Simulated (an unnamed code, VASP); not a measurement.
Two plane-wave programs on Sc

```xyz
2
Lattice="3.1396 0.0000 0.0000 -1.5698 2.7190 0.0000 0.0000 0.0000 4.8520" Properties=species:S:1:pos:R:3 pbc="T T T"
Sc    0.0000    1.8126    1.2130
Sc    1.5698    0.9063    3.6390
```

Alike in both runs: task single point; functional LDA; k mesh 18 × 18 × 11; occupations fermi-dirac, width 0.05 eV; collinear spin.

```csv
,VASP,unnamed code
version,VASP 6.6.1,unnamed code
potentials or method,"VASP PAW LDA potentials, release 64 (Sc_sv)","plane waves (420 eV) with PAW, scalar-relativistic"
plane-wave cutoff (eV),520,420
valence electrons in the cell,22,22
```

VASP gave:

- pressure (GPa): 6.1
- traceless stress, the component that is largest in VASP (GPa): -0.25
- net moment per atom (μB): 0.00

Problem. What did the unnamed code give for the same quantities?

Solution. Pressure (GPa): 6.0; traceless stress, the component that is largest in VASP (GPa): -0.26; net moment per atom (μB): 0.00.

The unnamed code warns that its potentials were made for another functional, while VASP's fit it. LDA's correlation is that of Perdew and Zunger in VASP and of Perdew and Wang (1992) in the unnamed code. The unnamed code's warnings: seeded moment not kept.
